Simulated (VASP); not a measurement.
# Ta2N (P-31m) in VASP: a series of runs

Ta2N is run at these levels: LDA; tasks: single point.

All numbers are computed with VASP 6.6.1; they aren't measurements. Logs are shortened: lines on timing, memory, paths and dates and some standing lists are left out, and cuts for length are marked.

### 1 The cell of the first run

Symmetry: P-31m, No. 162, trigonal system. Conventional cell: a = 5.161 Å, b = 5.161 Å, c = 5.013 Å, α = 90.00°, β = 90.00°, γ = 120.00°. Ta (site symmetry m) has 3 N at 2.11 to 2.17 Å within 2.8 Å. N (site symmetry 32) has 6 Ta at 2.11 Å within 2.8 Å. N (site symmetry -3m) has 6 Ta at 2.17 Å within 2.9 Å.

### 2 Single point, LDA

Contents of INCAR:

```
PREC     = Accurate       # precision mode
ENCUT    = 700            # plane-wave cutoff, eV
EDIFF    = 1E-6           # SCF threshold, eV
ISMEAR   = 0              # smearing method
SIGMA    = 0.15           # smearing width, eV
LREAL    = F              # projectors in reciprocal space
LASPH    = T              # aspherical terms in the spheres
NELM     = 120            # most SCF steps
ALGO     = Normal         # electronic algorithm
ISIF     = 2              # what is computed and relaxed
LWAVE    = F              # write WAVECAR
LCHARG   = T              # write CHGCAR
GGA      = CA             # functional
LELF     = T              # ELF
LVHAR    = T            
NBANDS   = 56             # bands
GGA_COMPAT= F
```

Contents of KPOINTS:

```
Automatic mesh
0
Gamma
  9 9 8
```

Contents of POSCAR:

```
Ta2N
1.0
    5.1609728685      0.0000000000      0.0000000000
   -2.5804864342      4.4695336123      0.0000000000
    0.0000000000      0.0000000000      5.0128529472
Ta N
6 3
Direct
    0.6549760690      0.6549760690      0.7526041962
    0.0000000000      0.3450239310      0.7526041962
    0.3450239310      0.0000000000      0.7526041962
    0.3450239310      0.3450239310      0.2473958038
    0.0000000000      0.6549760690      0.2473958038
    0.6549760690      0.0000000000      0.2473958038
    0.6666666667      0.3333333333      0.5000000000
    0.3333333333      0.6666666667      0.5000000000
    0.0000000000      0.0000000000      0.0000000000
```

Potentials or basis: VASP PAW LDA potentials, release 64 (Ta_sv_GW, N).

On the command line:

```console
> cat potpaw_LDA.64/Ta_sv_GW/POTCAR potpaw_LDA.64/N/POTCAR > POTCAR
> mpirun -np 1 vasp_std > vasp.out
```

OUTCAR:

```text
PREC = Accurate
   ENCUT = 700
   EDIFF = 1E-6
   ISMEAR = 0
   LREAL = F
   LASPH = T
   NELM = 120
   ISIF = 2
   GGA = CA

 ion  position               nearest neighbor table
   1  0.655  0.655  0.753-   7 2.11   8 2.11   9 2.17   3 2.93   3 2.93   2 2.93   2 2.93   4 2.95
                             4 3.00   6 3.05   5 3.05   2 3.08   3 3.08   6 3.10   5 3.10
   2  0.000  0.345  0.753-   7 2.11   8 2.11   9 2.17   3 2.93   1 2.93   3 2.93   1 2.93   5 2.95
                             5 3.00   6 3.05   4 3.05   1 3.08   3 3.08   6 3.10   4 3.10
   3  0.345  0.000  0.753-   8 2.11   7 2.11   9 2.17   1 2.93   2 2.93   1 2.93   2 2.93   6 2.95
                             6 3.00   4 3.05   5 3.05   2 3.08   1 3.08   4 3.10   5 3.10
   4  0.345  0.345  0.247-   8 2.11   7 2.11   9 2.17   6 2.93   6 2.93   5 2.93   5 2.93   1 2.95
                             1 3.00   3 3.05   2 3.05   5 3.08   6 3.08   3 3.10   2 3.10
   5  0.000  0.655  0.247-   8 2.11   7 2.11   9 2.17   6 2.93   4 2.93   6 2.93   4 2.93   2 2.95
                             2 3.00   3 3.05   1 3.05   4 3.08   6 3.08   3 3.10   1 3.10
   6  0.655  0.000  0.247-   7 2.11   8 2.11   9 2.17   4 2.93   5 2.93   4 2.93   5 2.93   3 2.95
                             3 3.00   1 3.05   2 3.05   5 3.08   4 3.08   1 3.10   2 3.10
   7  0.667  0.333  0.500-   6 2.11   2 2.11   3 2.11   5 2.11   1 2.11   4 2.11
   8  0.333  0.667  0.500-   3 2.11   5 2.11   6 2.11   2 2.11   4 2.11   1 2.11
   9  0.000  0.000  0.000-   2 2.17   5 2.17   4 2.17   1 2.17   3 2.17   6 2.17

  LATTYP: Found a hexagonal cell.
 ALAT       =     5.1609728685
 C/A-ratio  =     0.9713000000

  Lattice vectors:

 A1 = (   5.1609728685,   0.0000000000,   0.0000000000)
 A2 = (  -2.5804864342,   4.4695336123,   0.0000000000)
 A3 = (   0.0000000000,   0.0000000000,   5.0128529472)

Analysis of symmetry for initial positions (statically):
=====================================================================
 Subroutine PRICEL returns:
 Original cell was already a primitive cell.

 Routine SETGRP: Setting up the symmetry group for a
 hexagonal supercell.

 Subroutine GETGRP returns: Found 12 space group operations
 (whereof 12 operations were pure point group operations)
 out of a pool of 24 trial point group operations.

The static configuration has the point symmetry D_3d.

Analysis of symmetry for dynamics (positions and initial velocities):
=====================================================================
 Subroutine PRICEL returns:
 Original cell was already a primitive cell.

 Routine SETGRP: Setting up the symmetry group for a
 hexagonal supercell.

 Subroutine GETGRP returns: Found 12 space group operations
 (whereof 12 operations were pure point group operations)
 out of a pool of 24 trial point group operations.

The dynamic configuration has the point symmetry D_3d.

 Subroutine INISYM returns: Found 12 space group operations
 (whereof 12 operations are pure point group operations),
 and found     1 'primitive' translations

----------------------------------------------------------------------------------------

                                     Primitive cell

  volume of cell :     115.6322

  direct lattice vectors                    reciprocal lattice vectors
     5.160972869  0.000000000  0.000000000     0.193761918  0.111868495  0.000000000
    -2.580486434  4.469533612  0.000000000     0.000000000  0.223736991  0.000000000
     0.000000000  0.000000000  5.012852947     0.000000000  0.000000000  0.199487200

  length of vectors
     5.160972869  5.160972868  5.012852947     0.223736991  0.223736991  0.199487200

  position of ions in fractional coordinates (direct lattice)
     0.654976069  0.654976069  0.752604196
     0.000000000  0.345023931  0.752604196
     0.345023931  0.000000000  0.752604196
     0.345023931  0.345023931  0.247395804
     0.000000000  0.654976069  0.247395804
     0.654976069  0.000000000  0.247395804
     0.666666667  0.333333333  0.500000000
     0.333333333  0.666666667  0.500000000
     0.000000000  0.000000000  0.000000000

  ion indices of the primitive-cell ions
   primitive index   ion index
                 1           1
                 2           2
                 3           3
                 4           4
                 5           5
                 6           6
                 7           7
                 8           8
                 9           9

----------------------------------------------------------------------------------------

 KPOINTS: Automatic mesh

Automatic generation of k-mesh.
 Grid dimensions read from file:
 generate k-points for:    9    9    8

 Generating k-lattice:

  Cartesian coordinates                     Fractional coordinates (reciprocal lattice)
     0.021529102  0.012429833  0.000000000     0.111111111 -0.000000000  0.000000000
     0.000000000  0.024859666  0.000000000     0.000000000  0.111111111  0.000000000
     0.000000000  0.000000000  0.024935900     0.000000000  0.000000000  0.125000000

  Length of vectors
     0.024859666  0.024859666  0.024935900

  Shift w.r.t. Gamma in fractional coordinates (k-lattice)
     0.000000000  0.000000000  0.000000000

 Subroutine IBZKPT returns following result:
 ===========================================

 Found     81 irreducible k-points:

 Following reciprocal coordinates:
            Coordinates               Weight
  0.000000  0.000000  0.000000      1.000000
  0.111111  0.000000  0.000000      6.000000
  0.222222  0.000000  0.000000      6.000000
  0.333333  0.000000  0.000000      6.000000
  0.444444  0.000000  0.000000      6.000000
  0.111111  0.111111  0.000000      6.000000
[... 16 lines left out ...]
 -0.111111  0.444444  0.125000     12.000000
  0.444444  0.111111  0.125000      6.000000
 [... further k-points ...]
   k-points           NKPTS =     81   k-points in BZ     NKDIM =     81   number of bands    NBANDS=     56
   number of dos      NEDOS =    301   number of ions     NIONS =      9
   total plane-waves  NPLWV = 110592
   dimension x,y,z NGX =    48 NGY =   48 NGZ =   48
   dimension x,y,z NGXF=    96 NGYF=   96 NGZF=   96
   ions per type =               6   3
   NGX,Y,Z   is equivalent  to a cutoff of  15.46, 15.46, 15.92 a.u.
   NGXF,Y,Z  is equivalent  to a cutoff of  30.92, 30.92, 31.84 a.u.
 SYSTEM =  unknown system
   PREC   = accura    normal or accurate (medium, high low for compatibility)
   ISTART =      0    job   : 0-new  1-cont  2-samecut
   ICHARG =      2    charge: 1-file 2-atom 10-const
   ISPIN  =      1    spin polarized calculation?
   LNONCOLLINEAR =      F non collinear calculations
   LSORBIT =      F    spin-orbit coupling
   LASPH  =      T    aspherical Exc in radial PAW
   ENCUT  =  700.0 eV  51.45 Ry    7.17 a.u.  11.13 11.13 10.81*2*pi/ulx,y,z
   NELM   =    120;   NELMIN=  2; NELMDL= -5     # of ELM steps
   EDIFF  = 0.1E-05   stopping-criterion for ELM
   LREAL  =      F    real-space projection
   EDIFFG = 0.1E-04   stopping-criterion for IOM
   NSW    =      0    number of steps for IOM
   IBRION =     -1    ionic relax: 0-MD 1-quasi-New 2-CG
   NFREE  =      0    steps in history (QN), initial steepest desc. (CG)
   ISIF   =      2    stress and relaxation
   ISYM   =      2    0-nonsym 1-usesym 2-fastsym
   POTIM  = 0.5000    time-step for ionic-motion
   TEBEG  =    0.0;   TEEND  =   0.0 temperature during run
   PSTRESS=    0.0 pullay stress
   NELECT =      93.0000    total number of electrons
   NUPDOWN=      -1.0000    fix difference up-down
   EMIN   =  10.00;   EMAX   =-10.00  energy-range for DOS
   EFERMI =   0.00;   METHOD = LEGACY
   ISMEAR =     0;   SIGMA  =   0.15  broadening in eV -4-tet -1-fermi 0-gaus
   EFERMI_NEDOS =   21; number of points for ismear=-14 and -15
   IALGO  =     38    algorithm
   IMIX   =      4    mixing-type and parameters
     AMIX     =   0.40;   BMIX     =  1.00
     AMIX_MAG =   1.60;   BMIX_MAG =  1.00
  volume/ion in A,a.u.               =      12.85        86.70
  Fermi-wavevector in a.u.,A,eV,Ry     =   1.522450  2.877012 31.536298  2.317852
  Thomas-Fermi vector in A             =   2.631027
   LORBIT       =      0    0 simple, 1 ext, 2 COOP (PROOUT), +10 PAW based schemes
   GGA     = CA    functional components
   LHFCALC =     F    Hartree Fock is set to
   AEXX    =    0.0000 exact exchange contribution
   IVDW    =     0    specifies the selected vdW correction
   LEPSILON=     F    determine dielectric tensor
   LRPA    =     F    only Hartree local field effects (RPA)
 non-spin polarized calculation
 Gauss-broadening in eV      SIGMA  =   0.15
  energy-cutoff  :      700.00
  volume of cell :      115.63
 maximum number of plane-waves:      4896
 NGX is ok and might be reduce to    48

 number of electron      92.9999997 magnetization

 Free energy of the ion-electron system (eV)
  ---------------------------------------------------
  ext. energy  EPLUGINS =         0.00000000
  ---------------------------------------------------
  free energy    TOTEN  =      -128.74776754 eV

  energy without entropy =     -128.71940537  energy(sigma->0) =     -128.73358645

 E-fermi :  12.2615     XC(G=0): -13.7810

 val. band max:       12.2563335977   @ k =  -0.1111   0.4444   0.1250
 cond. band min:      12.2811026950   @ k =   0.2222   0.2222   0.2500
 fundamental gap:      0.0247690973
 Fermi energy:        12.2614629498

 k-point     1 :       0.0000    0.0000    0.0000
  band No.  band energies     occupation
      1     -55.7631      2.00000
      2     -55.6849      2.00000
      3     -55.6530      2.00000
      4     -55.6530      2.00000
      5     -55.6411      2.00000
      6     -55.6411      2.00000
[... 1405 lines left out ...]
     55      15.4542      0.00000
     56      15.7421      0.00000

 [... further k-points ...]

------------------------ aborting loop because EDIFF is reached ----------------------------------------

  FORCE on cell =-STRESS in cart. coord.  units (eV):
  Direction    XX          YY          ZZ          XY          YZ          ZX
  --------------------------------------------------------------------------------------
  -------------------------------------------------------------------------------------
  Total        3.6112558      3.6112558     -3.4843702      0.0000000      0.0000000     -0.0000000
  in kB       50.0368650     50.0368650    -48.2787616      0.0000000      0.0000000     -0.0000000
  external PRESSURE =      17.2649894 kB  Pullay stress =       0.0000000 kB

 VOLUME and BASIS-vectors are now :
 -----------------------------------------------------------------------------
  energy-cutoff  :      700.00
  volume of cell :      115.63
      direct lattice vectors                 reciprocal lattice vectors
     5.160972869  0.000000000  0.000000000     0.193761918  0.111868495  0.000000000
    -2.580486434  4.469533612  0.000000000     0.000000000  0.223736991  0.000000000
     0.000000000  0.000000000  5.012852947     0.000000000  0.000000000  0.199487200

 POSITION                                       TOTAL-FORCE (eV/Angst)
 -----------------------------------------------------------------------------------
      1.69016      2.92744      3.77269         0.769785      1.333306      0.678521
     -0.89033      1.54210      3.77269         0.769785     -1.333306      0.678521
      1.78066      0.00000      3.77269        -1.539570      0.000000      0.678521
      0.89033      1.54210      1.24016        -0.769785     -1.333306     -0.678521
     -1.69016      2.92744      1.24016        -0.769785      1.333306     -0.678521
      3.38031      0.00000      1.24016         1.539570      0.000000     -0.678521
      2.58049      1.48984      2.50643         0.000000      0.000000     -0.000000
     -0.00000      2.97969      2.50643         0.000000      0.000000      0.000000
      0.00000      0.00000      0.00000         0.000000      0.000000      0.000000
 -----------------------------------------------------------------------------------
    total drift:                                0.000000     -0.000000     -0.000000

  FREE ENERGIE OF THE ION-ELECTRON SYSTEM (eV)
  ---------------------------------------------------
  free  energy   TOTEN  =      -128.7477675409 eV

  energy  without entropy=     -128.7194053664  energy(sigma->0) =     -128.73358645
```

Run time: 20 min. Hardware: 1 thread of Intel Xeon Platinum 8375C at 2.90GHz (Ice Lake), shared host; peak memory 0.67 GiB.

Results:

```
Free energy            : -128.7478 eV
Pressure               : 1.7 GPa
Largest force          : 1.682 eV/Å
Band gap on the k mesh : zero (an odd number of electrons rules out a gap without spin polarisation)
```

Forces on the atoms (eV/Å):
```
Ta   0.770  1.333  0.679
Ta   0.770 -1.333  0.679
Ta  -1.540  0.000  0.679
Ta  -0.770 -1.333 -0.679
Ta  -0.770  1.333 -0.679
Ta   1.540  0.000 -0.679
N    0.000  0.000  0.000
N    0.000  0.000  0.000
N    0.000  0.000  0.000
```

Caveat: the cell differs from its parent crystal (atoms shifted along a free coordinate, c/a of the conventional cell at fixed volume 0.9713); the stress differs along the axes, from -5 to 5 GPa; spin-orbit coupling is left out, which moves the levels of the heavy elements; forces of over 1 eV/Å act on the atoms, so gaps and moduli don't describe the material at rest.

### 3 Single point, LDA (12.85 Å³/atom, c/a of the conventional cell at fixed volume 0.9526)

Contents of INCAR:

```
SYSTEM = Ta2N
  PREC = Accurate
  ENCUT = 700
  EDIFF = 1E-6
  ISMEAR = 0
  SIGMA = 0.15
  LREAL = .FALSE.
  LASPH = .TRUE.
  NELM = 120
  ALGO = Normal
  ISIF = 2
  LWAVE = .FALSE.
  LCHARG = .FALSE.
  GGA = CA
  NBANDS = 56
  GGA_COMPAT = .FALSE.
```

Contents of KPOINTS:

```
Automatic mesh
0
G
  9 9 8
  0 0 0
```

Contents of POSCAR:

```
Ta2N
1.0
    5.1945250684      0.0000000000      0.0000000000
   -2.5972625342      4.4985906699      0.0000000000
    0.0000000000      0.0000000000      4.9483045802
Ta N
6 3
Direct
    0.6669289619      0.6669289619      0.7526041962
    0.0000000000      0.3330710381      0.7526041962
    0.3330710381      0.0000000000      0.7526041962
    0.3330710381      0.3330710381      0.2473958038
    0.0000000000      0.6669289619      0.2473958038
    0.6669289619      0.0000000000      0.2473958038
    0.6666666667      0.3333333333      0.5000000000
    0.3333333333      0.6666666667      0.5000000000
    0.0000000000      0.0000000000      0.0000000000
```

Potentials or basis: VASP PAW LDA potentials, release 64 (Ta_sv_GW, N).

On the command line:

```console
> cat potpaw_LDA.64/Ta_sv_GW/POTCAR potpaw_LDA.64/N/POTCAR > POTCAR
> mpirun -np 1 vasp_std > vasp.out
```

It took 19 min on 1 thread of Intel Xeon Platinum 8488C (Sapphire Rapids), shared host; peak memory 0.68 GiB.

The run converged. Its results:

| Property | Result |
| --- | --- |
| Free energy | -129.0918 eV |
| Pressure | 0.8 GPa |
| Largest force | 0.061 eV/Å |
| Band gap on the k mesh | zero (an odd number of electrons rules out a gap without spin polarisation) |

Forces in eV/Å, atoms in the order of the input:
```
Ta  -0.026 -0.045  0.032
Ta  -0.026  0.045  0.032
Ta   0.051  0.000  0.032
Ta   0.026  0.045 -0.032
Ta   0.026 -0.045 -0.032
Ta  -0.051  0.000 -0.032
N    0.000  0.000  0.000
N    0.000  0.000  0.000
N    0.000  0.000  0.000
```

Stress tensor (GPa, compression positive):
```
 2.58  0.00  0.00
 0.00  2.58  0.00
 0.00  0.00 -2.64
```

Levels at points of the mesh, in eV from the Fermi level:
```
           k point  band 45  band 46  band 47  band 48  band 49  band 50
(0.00, 0.00, 0.00)    -0.50    -0.47    -0.47    -0.15    -0.15     0.86
(0.00, 0.00, 0.50)    -1.35    -1.35    -1.11     0.66     0.66     0.77
```

Caveat: the cell differs from its parent crystal (c/a of the conventional cell at fixed volume 0.9526); the stress differs along the axes, from -3 to 3 GPa; spin-orbit coupling is left out, which moves the levels of the heavy elements.

### 4 Single point, LDA

Contents of INCAR:

```
  PREC = Accurate
  ENCUT = 700
  EDIFF = 1E-6
  ISMEAR = 0
  SIGMA = 0.15
  LREAL = False
  LASPH = True
  NELM = 120
  ALGO = Normal
  ISIF = 2
  LWAVE = False
  LCHARG = False
  GGA = CA
  NBANDS = 56
  GGA_COMPAT = False
```

Contents of KPOINTS:

```
regular mesh
0
Gamma
  9 9 8
```

Contents of POSCAR:

```
Ta2N
1.0
    5.1609728685      0.0000000000      0.0000000000
   -2.5804864342      4.4695336123      0.0000000000
    0.0000000000      0.0000000000      5.0128529472
Ta N
6 3
Direct
    0.6788818548      0.6788818548      0.7526041962
    0.0000000000      0.3211181452      0.7526041962
    0.3211181452      0.0000000000      0.7526041962
    0.3211181452      0.3211181452      0.2473958038
    0.0000000000      0.6788818548      0.2473958038
    0.6788818548      0.0000000000      0.2473958038
    0.6666666667      0.3333333333      0.5000000000
    0.3333333333      0.6666666667      0.5000000000
    0.0000000000      0.0000000000      0.0000000000
```

On the command line:

```console
> cat potpaw_LDA.64/Ta_sv_GW/POTCAR potpaw_LDA.64/N/POTCAR > POTCAR
> mpirun -np 1 vasp_std > vasp.out
```

Wall time 13 min (1 thread of Intel Xeon 6975P-C (Granite Rapids), shared host); peak memory 0.67 GiB.

The run converged. Its results:

```
Free energy            : -128.6543 eV
Pressure               : 2.6 GPa
Largest force          : 2.028 eV/Å
Band gap on the k mesh : zero (an odd number of electrons rules out a gap without spin polarisation)
```

Forces in eV/Å, atoms in the order of the input:
```
Ta  -0.964 -1.669 -0.632
Ta  -0.964  1.669 -0.632
Ta   1.927  0.000 -0.632
Ta   0.964  1.669  0.632
Ta   0.964 -1.669  0.632
Ta  -1.927  0.000  0.632
N    0.000  0.000  0.000
N    0.000  0.000  0.000
N    0.000  0.000  0.000
```

Stress tensor (GPa, compression positive):
```
 6.59  0.00  0.00
 0.00  6.59  0.00
 0.00  0.00 -5.46
```

Levels at points of the mesh, in eV from the Fermi level:
```csv
k point,band 44,band 45,band 46,band 47,band 48,band 49,band 50,band 51
"(0.00, 0.00, 0.00)",-1.20,-0.60,-0.24,-0.24,0.00,0.00,1.18,1.18
"(0.00, 0.00, 0.50)",-1.46,-1.32,-1.22,-1.22,0.52,0.52,1.03,2.12
```

Caveat: the cell differs from its parent crystal (atoms shifted along a free coordinate, c/a of the conventional cell at fixed volume 0.9713); the stress differs along the axes, from -5 to 7 GPa; spin-orbit coupling is left out, which moves the levels of the heavy elements; forces of over 1 eV/Å act on the atoms, so gaps and moduli don't describe the material at rest.

### 5 The runs side by side

```tsv
cell	gap on the mesh (eV)	pressure (GPa)	largest force (eV/Å)
a = 5.161, b = 5.161, c = 5.013 Å, angles 90.0, 90.0, 120.0°, 9 atoms, atomic positions A	none	1.7	1.68
a = 5.195, b = 5.195, c = 4.948 Å, angles 90.0, 90.0, 120.0°, 9 atoms, atomic positions B	none	0.8	0.06
a = 5.161, b = 5.161, c = 5.013 Å, angles 90.0, 90.0, 120.0°, 9 atoms, atomic positions C	none	2.6	2.03
```

Alike in all rows: task single point; level LDA; potentials or basis VASP PAW LDA potentials, release 64 (Ta_sv_GW, N); no spin polarisation; k mesh 9 × 9 × 8; cutoff (eV) 700; smearing gaussian 0.15 eV.

Caveats: spin-orbit coupling is left out, which moves the levels of the heavy elements; forces of over 1 eV/Å act on the atoms, so gaps and moduli don't describe the material at rest (at least some runs); the stress differs along the axes, from -5 to 5 GPa (at least some runs); the stress differs along the axes, from -3 to 3 GPa (at least some runs); the stress differs along the axes, from -5 to 7 GPa (at least some runs).

Absolute energies hang on the potentials; compare differences alone.

The gap in the log of VASP goes by the Fermi energy; the results here count the filled bands.